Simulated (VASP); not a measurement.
# Li2NbO3 (P4mm) in VASP: a series of runs

Runs on Li2NbO3. Level: PBE. Tasks: single point, relaxation of cell and atoms.

All numbers are computed with VASP 6.6.1; they aren't measurements. Logs are shortened: lines on timing, memory, paths and dates and some standing lists are left out, and cuts for length are marked.

### 1 The cell of the first run

It takes space group P4mm (No. 99, tetragonal). Conventional cell: a = 2.876 Å, b = 2.876 Å, c = 9.249 Å, α = 90.00°, β = 90.00°, γ = 90.00°. Within 2.4 Å of Li (site symmetry 4mm) lie 5 O at 1.79 to 2.26 Å. Li (site symmetry 4mm) has 4 O at 2.05 Å within 2.7 Å. Nb (site symmetry 4mm) has 5 O at 1.79 to 2.16 Å within 2.4 Å. Within 2.4 Å of O (site symmetry 4mm) lie 5 Li at 1.79 to 2.05 Å. O (site symmetry 4mm) has 4 Nb at 2.16 Å and 4 O at 2.88 Å within 2.9 Å. O (site symmetry 4mm) has 1 Nb at 1.79 Å and 4 Li at 2.26 Å within 2.4 Å.

The cell was generated, and may not be a known phase.

### 2 Single point, PBE, collinear spin

File INCAR:

```
ALGO = Normal ; EDIFF = 1E-6
ENCUT = 520 ; GGA = PE
ISIF = 2 ; ISMEAR = 0
ISPIN = 2 ; LASPH = True
LCHARG = True ; LELF = True
LMAXMIX = 4 ; LORBIT = 11
LREAL = False ; LVHAR = True
LWAVE = False ; MAGMOM = 0 0 0 0.18 0 0
NBANDS = 32 ; NELM = 150
PREC = Accurate ; SIGMA = 0.1
```

File KPOINTS:

```
k-points
0
Gamma
  6 6 2
```

File POSCAR:

```
Li2NbO3
1.0
    2.8762416279      0.0000000000      0.0000000000
    0.0000000000      2.8762416279      0.0000000000
    0.0000000000      0.0000000000      9.2487349709
Li Nb O
2 1 3
Direct
    0.0000000000      0.0000000000     -0.1445982713
    0.5000000000      0.5000000000      0.6329717181
    0.5000000000      0.5000000000      0.1553172254
    0.0000000000      0.0000000000      0.6613447593
    0.0000000000      0.0000000000      0.2334349296
    0.5000000000      0.5000000000      0.9615285989
```

Potentials or basis: VASP PAW PBE potentials, release 64 (Li_sv, Nb_sv, O).

Run with:

```sh
> cat potpaw_PBE.64/Li_sv/POTCAR potpaw_PBE.64/Nb_sv/POTCAR potpaw_PBE.64/O/POTCAR > POTCAR
> mpirun -np 1 vasp_std > vasp.out
```

OUTCAR:

```text
EDIFF = 1E-6
   ENCUT = 520
   GGA = PE
   ISIF = 2
   ISMEAR = 0
   ISPIN = 2
   LASPH = True
   LORBIT = 11
   LREAL = False
   NELM = 150
   PREC = Accurate

 ion  position               nearest neighbor table
   1  0.000  0.000  0.855-   4 1.79   6 2.26   6 2.26   6 2.26   6 2.26
   2  0.500  0.500  0.633-   4 2.05   4 2.05   4 2.05   4 2.05
   3  0.500  0.500  0.155-   6 1.79   5 2.16   5 2.16   5 2.16   5 2.16
   4  0.000  0.000  0.661-   1 1.79   2 2.05   2 2.05   2 2.05   2 2.05
   5  0.000  0.000  0.233-   3 2.16   3 2.16   3 2.16   3 2.16
   6  0.500  0.500  0.962-   3 1.79   1 2.26   1 2.26   1 2.26   1 2.26

  LATTYP: Found a simple tetragonal cell.
 ALAT       =     2.8762416279
 C/A-ratio  =     3.2155625874

  Lattice vectors:

 A1 = (   2.8762416279,   0.0000000000,   0.0000000000)
 A2 = (   0.0000000000,   2.8762416279,   0.0000000000)
 A3 = (   0.0000000000,   0.0000000000,   9.2487349709)

Analysis of symmetry for initial positions (statically):
=====================================================================
 Subroutine PRICEL returns:
 Original cell was already a primitive cell.

 Routine SETGRP: Setting up the symmetry group for a
 simple tetragonal supercell.

 Subroutine GETGRP returns: Found  8 space group operations
 (whereof  8 operations were pure point group operations)
 out of a pool of 16 trial point group operations.

The static configuration has the point symmetry C_4v.

Analysis of symmetry for dynamics (positions and initial velocities):
=====================================================================
 Subroutine PRICEL returns:
 Original cell was already a primitive cell.

 Routine SETGRP: Setting up the symmetry group for a
 simple tetragonal supercell.

 Subroutine GETGRP returns: Found  8 space group operations
 (whereof  8 operations were pure point group operations)
 out of a pool of 16 trial point group operations.

The dynamic configuration has the point symmetry C_4v.

Analysis of structural, dynamic, and magnetic symmetry:
=====================================================================
 Subroutine PRICEL returns:
 Original cell was already a primitive cell.

 Routine SETGRP: Setting up the symmetry group for a
 simple tetragonal supercell.

 Subroutine GETGRP returns: Found  8 space group operations
 (whereof  8 operations were pure point group operations)
 out of a pool of 16 trial point group operations.

The overall configuration has the point symmetry C_4v.

 Subroutine INISYM returns: Found  8 space group operations
 (whereof  8 operations are pure point group operations),
 and found     1 'primitive' translations

----------------------------------------------------------------------------------------

                                     Primitive cell

  volume of cell :      76.5126

  direct lattice vectors                    reciprocal lattice vectors
     2.876241628  0.000000000  0.000000000     0.347675936  0.000000000  0.000000000
     0.000000000  2.876241628  0.000000000     0.000000000  0.347675936  0.000000000
     0.000000000  0.000000000  9.248734971     0.000000000  0.000000000  0.108122895

  length of vectors
     2.876241628  2.876241628  9.248734971     0.347675936  0.347675936  0.108122895

  position of ions in fractional coordinates (direct lattice)
     0.000000000  0.000000000  0.855401729
     0.500000000  0.500000000  0.632971718
     0.500000000  0.500000000  0.155317225
     0.000000000  0.000000000  0.661344759
     0.000000000  0.000000000  0.233434930
     0.500000000  0.500000000  0.961528599

  ion indices of the primitive-cell ions
   primitive index   ion index
                 1           1
                 2           2
                 3           3
                 4           4
                 5           5
                 6           6

----------------------------------------------------------------------------------------

 KPOINTS: k-points

Automatic generation of k-mesh.
 Grid dimensions read from file:
 generate k-points for:    6    6    2

[... 56 lines left out ...]
      3     -39.2831      1.00000
      4     -29.5532      1.00000
      5     -28.6979      1.00000
      6     -28.3784      1.00000
[... 586 lines left out ...]
 k-point    20 :       0.5000    0.5000    0.5000
  band No.  band energies     occupation
      1     -52.6623      1.00000
      2     -41.0455      1.00000
      3     -39.2566      1.00000
      4     -29.3348      1.00000
      5     -29.2078      1.00000
      6     -29.2078      1.00000
[... 22 lines left out ...]
     29      14.3696      0.00000
     30      14.4729      0.00000
 Fermi energy:         3.7975647725

 spin component 2

 k-point     1 :       0.0000    0.0000    0.0000
  band No.  band energies     occupation
      1     -52.8699      1.00000
      2     -41.0716      1.00000
      3     -39.2871      1.00000
      4     -29.5859      1.00000
      5     -28.4072      1.00000
      6     -28.4072      1.00000
[... 22 lines left out ...]
     29      15.9641      0.00000
     30      17.6713      0.00000

 k-point     2 :       0.1667    0.0000    0.0000
  band No.  band energies     occupation
      1     -52.8433      1.00000
      2     -41.0682      1.00000
      3     -39.2831      1.00000
      4     -29.5532      1.00000
      5     -28.6979      1.00000
      6     -28.3784      1.00000
[... 586 lines left out ...]
 k-point    20 :       0.5000    0.5000    0.5000
  band No.  band energies     occupation
      1     -52.6623      1.00000
      2     -41.0455      1.00000
      3     -39.2566      1.00000
      4     -29.3348      1.00000
      5     -29.2078      1.00000
      6     -29.2078      1.00000
[... 22 lines left out ...]
     29      14.3696      0.00000
     30      14.4728      0.00000
 [bands above 30 left out]

------------------------ aborting loop because EDIFF is reached ----------------------------------------

  FORCE on cell =-STRESS in cart. coord.  units (eV):
  Direction    XX          YY          ZZ          XY          YZ          ZX
  --------------------------------------------------------------------------------------
  -------------------------------------------------------------------------------------
  Total       -0.1308651     -0.1308651     -0.0210893      0.0000000      0.0000000      0.0000000
  in kB       -2.7403210     -2.7403210     -0.4416114      0.0000000      0.0000000      0.0000000
  external PRESSURE =      -1.9740844 kB  Pullay stress =       0.0000000 kB

 VOLUME and BASIS-vectors are now :
 -----------------------------------------------------------------------------
  energy-cutoff  :      520.00
  volume of cell :       76.51
      direct lattice vectors                 reciprocal lattice vectors
     2.876241628  0.000000000  0.000000000     0.347675936  0.000000000  0.000000000
     0.000000000  2.876241628  0.000000000     0.000000000  0.347675936  0.000000000
     0.000000000  0.000000000  9.248734971     0.000000000  0.000000000  0.108122895

 POSITION                                       TOTAL-FORCE (eV/Angst)
 -----------------------------------------------------------------------------------
      0.00000      0.00000      7.91138        -0.000000     -0.000000      0.043821
      1.43812      1.43812      5.85419         0.000000      0.000000     -0.018316
      1.43812      1.43812      1.43649        -0.000000      0.000000      0.037155
      0.00000      0.00000      6.11660        -0.000000     -0.000000     -0.030394
      0.00000      0.00000      2.15898        -0.000000     -0.000000     -0.001758
      1.43812      1.43812      8.89292        -0.000000     -0.000000     -0.030508
 -----------------------------------------------------------------------------------
    total drift:                                0.000000     -0.000000      0.001449

  FREE ENERGIE OF THE ION-ELECTRON SYSTEM (eV)
  ---------------------------------------------------
  free  energy   TOTEN  =       -39.6445373525 eV

  energy  without entropy=      -39.6337254746  energy(sigma->0) =      -39.63913141

 total charge

# of ion       s       p       d       tot
------------------------------------------
    1        2.022   0.059   0.000   2.081
    2        2.021   0.054   0.000   2.075
    3        2.171   6.056   2.526  10.753
    4        1.566   3.345   0.000   4.912
    5        1.557   3.468   0.000   5.025
    6        1.584   3.437   0.000   5.022
--------------------------------------------------
tot         10.923  16.418   2.526  29.868

 magnetization (x)

# of ion       s       p       d       tot
------------------------------------------
    1        0.000   0.000   0.000   0.000
    2        0.000   0.000   0.000   0.000
    3        0.000   0.000   0.000   0.000
    4       -0.000   0.000   0.000   0.000
    5       -0.000  -0.000   0.000  -0.000
    6       -0.000  -0.000   0.000  -0.000
--------------------------------------------------
tot         -0.000   0.000   0.000   0.000
```

Wall time 1.7 min (1 thread of AMD EPYC 9R45 (Zen 5), shared host); peak memory 0.23 GiB.

What came out:

- Free energy: -39.6445 eV
- Largest force: 0.044 eV/Å
- Net moment: 0.00 μB per cell
- Valence electrons inside the program's atomic spheres: Li 2.08; Nb 10.75; O 4.91, 5.03, 5.02

Forces in eV/Å, atoms in the order of the input:
```
Li   0.000  0.000  0.044
Li   0.000  0.000 -0.018
Nb   0.000  0.000  0.037
O    0.000  0.000 -0.030
O    0.000  0.000 -0.002
O    0.000  0.000 -0.031
```

Caveat: the k points lie up to 0.36 Å⁻¹ apart; the cutoff is under 1.25 times the usual one of these potentials, so pressure, stress and relaxed cells hold a basis-set (Pulay) error.

### 3 Single point, PBE, collinear spin

This run uses another cell than the first one, of 13.28 Å³/atom.

File INCAR:

```
SYSTEM = Li2NbO3
  PREC = Accurate
  ENCUT = 520
  EDIFF = 1E-6
  ISMEAR = 0
  SIGMA = 0.1
  LREAL = .False.
  LASPH = .True.
  NELM = 150
  ALGO = Normal
  ISIF = 2
  LWAVE = .False.
  LCHARG = .False.
  ISPIN = 2
  MAGMOM = 0.03 -0.01 0.1 1.58 0.06 1.41
  LORBIT = 11
  LMAXMIX = 4
  GGA = PE
  NBANDS = 32
```

File KPOINTS:

```
regular mesh
0
Gamma
  6 6 2
  0 0 0
```

File POSCAR:

```
Li2NbO3
1.0
    2.8366684000      0.0000000000      0.0000000000
    0.0000000000      2.8366684000      0.0000000000
    0.0000000000      0.0000000000      9.9024353000
Li Nb O
2 1 3
Direct
    0.0000000000      0.0000000000      0.0241090300
    0.5000000000      0.5000000000      0.4912769800
    0.5000000000      0.5000000000      0.1515834800
    0.0000000000      0.0000000000      0.6514509300
    0.0000000000      0.0000000000      0.3293667700
    0.5000000000      0.5000000000      0.8522117700
```

Potentials or basis: VASP PAW PBE potentials, release 64 (Li_sv, Nb_sv, O).

Run with:

```sh
> cat potpaw_PBE.64/Li_sv/POTCAR potpaw_PBE.64/Nb_sv/POTCAR potpaw_PBE.64/O/POTCAR > POTCAR
> mpirun -np 1 vasp_std > vasp.out
```

Wall time 93 s (1 thread of AMD EPYC 9R45 (Zen 5), shared host); peak memory 0.25 GiB.

Results (log left out):

```yaml
Free_energy: -26.8374 eV
Largest_force: 6.468 eV/Å
Band_gap_on_the_k_mesh: zero (filled and empty bands overlap)
Net_moment: 2.97 μB per cell
Site_moments: Li +0.01, -0.01; Nb +0.12; O +1.22, +0.05, +1.09 μB
Valence_electrons_inside_the_program's_atomic_spheres: Li 2.21, 2.02; Nb 10.66; O 4.64, 4.81, 4.61
```

Forces on the atoms (eV/Å):
```
Li   0.000  0.000 -5.764
Li   0.000  0.000  0.191
Nb   0.000  0.000  6.468
O    0.000  0.000 -0.920
O    0.000  0.000 -2.553
O    0.000  0.000  2.577
```

Levels at points of the mesh, in eV from the Fermi level:
Spin up:
| k point | band 16 | band 17 | band 18 | band 19 | band 20 | band 21 | band 22 | band 23 | band 24 | band 25 |
| --- | --- | --- | --- | --- | --- | --- | --- | --- | --- | --- |
| (0.00, 0.00, 0.00) | -1.33 | -1.33 | -1.18 | -0.78 | -0.78 | 1.17 | 2.63 | 2.63 | 4.08 | 5.01 |
| (0.50, 0.00, 0.00) | -1.76 | -1.54 | -1.24 | -0.57 | -0.56 | 1.60 | 1.89 | 2.87 | 4.51 | 6.31 |
| (0.50, 0.50, 0.00) | -2.62 | -1.93 | -1.90 | -0.27 | -0.27 | -0.13 | 2.30 | 6.01 | 6.52 | 6.52 |
| (0.00, 0.00, 0.50) | -1.33 | -1.33 | -1.16 | -0.78 | -0.78 | 1.23 | 2.63 | 2.63 | 4.08 | 4.73 |
| (0.50, 0.00, 0.50) | -1.74 | -1.54 | -1.24 | -0.57 | -0.51 | 1.60 | 1.91 | 2.87 | 4.50 | 6.31 |
| (0.50, 0.50, 0.50) | -2.70 | -1.93 | -1.90 | -0.26 | -0.26 | -0.13 | 2.29 | 6.01 | 6.49 | 6.49 |
Spin down:
| k point | band 15 | band 16 | band 17 | band 18 | band 19 | band 20 |
| --- | --- | --- | --- | --- | --- | --- |
| (0.00, 0.00, 0.00) | -0.66 | -0.37 | 0.71 | 0.71 | 1.27 | 1.27 |
| (0.50, 0.00, 0.00) | -0.85 | -0.46 | -0.23 | 0.09 | 1.13 | 1.37 |
| (0.50, 0.50, 0.00) | -0.83 | -0.55 | -0.55 | -0.28 | 0.26 | 0.26 |
| (0.00, 0.00, 0.50) | -0.66 | -0.46 | 0.72 | 0.72 | 1.26 | 1.26 |
| (0.50, 0.00, 0.50) | -0.87 | -0.56 | -0.46 | 0.33 | 1.13 | 1.37 |
| (0.50, 0.50, 0.50) | -0.83 | -0.72 | -0.72 | -0.28 | 0.37 | 0.37 |

Caveat: the k points lie up to 0.37 Å⁻¹ apart, too coarse for converged energies and pressures of a metal; the cutoff is under 1.25 times the usual one of these potentials, so pressure, stress and relaxed cells hold a basis-set (Pulay) error; forces of over 1 eV/Å act on the atoms, so gaps and moduli don't describe the material at rest.

### 4 Relaxation of cell and atoms, PBE, collinear spin

This run uses another cell than the first one, of 13.28 Å³/atom.

File INCAR:

```
SYSTEM = Li2NbO3
PREC = Accurate
ENCUT = 600
EDIFF = 1E-6
ISMEAR = 0
SIGMA = 0.1
LREAL = .FALSE.
LASPH = .TRUE.
NELM = 150
ALGO = Normal
ISIF = 3
LWAVE = .FALSE.
LCHARG = .FALSE.
ISPIN = 2
MAGMOM = 0 0 0 0.18 0 0
LORBIT = 11
LMAXMIX = 4
GGA = PE
IBRION = 2
NSW = 90
EDIFFG = -0.04
```

File KPOINTS:

```
Automatic mesh
0
G
  6 6 2
  0 0 0
```

POSCAR is that of step 3.

Run with:

```sh
> cat potpaw_PBE.64/Li_sv/POTCAR potpaw_PBE.64/Nb_sv/POTCAR potpaw_PBE.64/O/POTCAR > POTCAR
> mpirun -np 1 vasp_std > vasp.out
```

Wall time 41 min (1 thread of AMD EPYC 9R45 (Zen 5), shared host); peak memory 0.28 GiB.

It converged, with:

* Free energy: -39.7336 eV
* Relaxed volume: 9.49 Å³/atom
* Relaxed cell: a = 2.962 Å, b = 2.962 Å, c = 6.488 Å, α = 90.00°, β = 90.00°, γ = 90.00°
* Space group after relaxing (to 0.1 Å): P4mm (No. 99)
* Pressure after relaxing: 0.2 GPa
* Largest force after relaxing: 0.038 eV/Å
* Net moment: -0.01 μB per cell
* Valence electrons inside the program's atomic spheres: Li 2.08, 2.09; Nb 10.53; O 4.90, 5.10, 5.06

Forces in eV/Å, atoms in the order of the input:
```
Li   0.000  0.000 -0.013
Li   0.000  0.000  0.025
Nb   0.000  0.000  0.027
O    0.000  0.000 -0.012
O    0.000  0.000  0.011
O    0.000  0.000 -0.038
```

Stress tensor (GPa, compression positive):
```
0.22 0.00 0.00
0.00 0.22 0.00
0.00 0.00 0.08
```

Final structure:
```cif
data_structure
_symmetry_space_group_name_H-M 'P 1'
_symmetry_Int_Tables_number 1
_cell_length_a 2.9620
_cell_length_b 2.9620
_cell_length_c 6.4884
_cell_angle_alpha 90.000
_cell_angle_beta 90.000
_cell_angle_gamma 90.000
_cell_volume 56.93
loop_
_atom_site_label
_atom_site_type_symbol
_atom_site_fract_x
_atom_site_fract_y
_atom_site_fract_z
_atom_site_occupancy
Li1 Li 0.00000 0.00000 0.88356 1
Li2 Li 0.50000 0.50000 0.65391 1
Nb1 Nb 0.50000 0.50000 0.24186 1
O1 O 0.00000 0.00000 0.57223 1
O2 O 0.00000 0.00000 0.19235 1
O3 O 0.50000 0.50000 0.95608 1
```

Levels at points of the mesh, in eV from the Fermi level:
Spin up:
```csv
k point,band 14,band 15,band 16,band 17,band 18,band 19,band 20,band 21,band 22
"(0.00, 0.00, 0.00)",-3.96,-3.36,-3.36,-1.79,-1.20,-1.20,1.13,1.85,1.85
"(0.50, 0.00, 0.00)",-3.61,-3.57,-3.52,-1.89,-0.64,0.75,1.24,1.72,4.07
"(0.50, 0.50, 0.00)",-4.40,-4.40,-3.66,-3.66,-1.33,0.38,0.38,3.13,3.22
"(0.00, 0.00, 0.50)",-3.96,-3.41,-3.41,-2.43,-1.07,-1.07,1.13,1.73,1.73
"(0.50, 0.00, 0.50)",-4.11,-3.52,-3.25,-1.43,-0.64,0.99,1.22,1.75,3.21
"(0.50, 0.50, 0.50)",-4.65,-4.65,-3.10,-3.10,-1.23,-0.12,-0.12,2.84,3.13
```
Spin down:
```
           k point  band 15  band 16  band 17  band 18  band 19  band 20  band 21  band 22
(0.00, 0.00, 0.00)    -3.36    -3.36    -1.79    -1.20    -1.20     1.13     1.84     1.84
(0.50, 0.00, 0.00)    -3.57    -3.52    -1.89    -0.64     0.75     1.23     1.72     4.07
(0.50, 0.50, 0.00)    -4.40    -3.66    -3.66    -1.33     0.37     0.37     3.04     3.13
(0.00, 0.00, 0.50)    -3.41    -3.41    -2.43    -1.07    -1.07     1.13     1.72     1.72
(0.50, 0.00, 0.50)    -3.52    -3.25    -1.43    -0.64     0.99     1.21     1.74     3.20
(0.50, 0.50, 0.50)    -4.65    -3.10    -3.10    -1.23    -0.12    -0.12     2.84     3.12
```

Caveat: the k points lie up to 0.48 Å⁻¹ apart in the final cell; the cutoff is under 1.25 times the usual one of these potentials, so pressure, stress and relaxed cells hold a basis-set (Pulay) error; the volume moved by over 15 % at a fixed basis, so the end points are rough.

### 5 Overview

| task | cell | cutoff (eV) | gap on the mesh (eV) | moment (μB) | largest force (eV/Å) |
| --- | --- | --- | --- | --- | --- |
| single point | a = 2.876, b = 2.876, c = 9.249 Å, 6 atoms, atomic positions A | 520 | none | 0.00 | 0.04 |
| single point | a = 2.837, b = 2.837, c = 9.902 Å, 6 atoms, atomic positions B | 520 | none | 2.97 | 6.47 |
| relaxation of cell and atoms | relaxed from a = 2.837, b = 2.837, c = 9.902 Å, 6 atoms, atomic positions B | 600 | none | 0.01 | 0.04 |

Alike in all rows: level PBE; potentials or basis VASP PAW PBE potentials, release 64 (Li_sv, Nb_sv, O); spin collinear; k mesh 6 × 6 × 2; smearing gaussian 0.1 eV.

Caveats: all runs use coarse meshes; the cutoff is under 1.25 times the usual one of these potentials, so pressure, stress and relaxed cells hold a basis-set (Pulay) error; forces of over 1 eV/Å act on the atoms, so gaps and moduli don't describe the material at rest (at least some runs); the volume moved by over 15 % at a fixed basis, so the end points are rough (at least some runs).

Total energies depend on the potentials used, so only differences within one code and one set of settings carry meaning.
